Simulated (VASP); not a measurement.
## Be3CdO4: single point with PBE

Be3CdO4:

```
Be Cd O
1.0
     3.31986    1.91672    2.46076
    -3.31986    1.91672    2.46076
     0.00000   -3.83344    2.46076
Be Cd O
3 1 4
Cartesian
  -0.7099 1.3227 2.8036
  -0.7905 -1.2762 2.8036
  1.5004 -0.0465 2.8036
  0.0000 0.0000 5.8951
  0.0000 0.0000 2.3753
  1.8667 -0.3463 4.2826
  -0.6335 1.7897 4.2826
  -1.2332 -1.4435 4.2826
```

The cell was generated, and may not be a known phase.

* Program: VASP 6.6.1
* Task: single point
* Functional: PBE
* Potentials or basis: VASP PAW PBE potentials, release 64 (Be, Cd, O)
* Cutoff: 600 eV
* k mesh: 3 × 3 × 3
* Occupations: gaussian, width 0.15 eV
* Spin: no spin polarisation
* Dipole correction: no
* Further INCAR settings: ALGO = Normal; EDIFF = 1e-06; NBANDS = 31

```
Pressure               : 0.6 GPa
Largest force          : 0.082 eV/Å
Band gap on the k mesh : 2.27 eV (least direct gap 2.71 eV)
```

Forces on the atoms (eV/Å):
```
Be   0.054 -0.059  0.018
Be   0.024  0.077  0.018
Be  -0.079 -0.018  0.018
Cd   0.000  0.000 -0.038
O    0.000  0.000 -0.020
O   -0.040 -0.042  0.001
O    0.057 -0.014  0.001
O   -0.017  0.056  0.001
```

Stress tensor (GPa, compression positive):
```
0.52 0.00 0.00
0.00 0.52 0.00
0.00 0.00 0.87
```

Levels at points of the mesh, in eV from the valence-band top:
| k point | band 19 | band 20 | band 21 | band 22 | band 23 | band 24 |
| --- | --- | --- | --- | --- | --- | --- |
| (0.00, 0.00, 0.00) | -1.14 | -0.74 | -0.44 | 2.27 | 6.80 | 6.87 |

It took 25 s on 1 thread of Intel Xeon 8481C, on a shared host, peak memory 0.21 GiB.

Caveat: the k points lie up to 0.46 Å⁻¹ apart. A k mesh can miss the band edges.
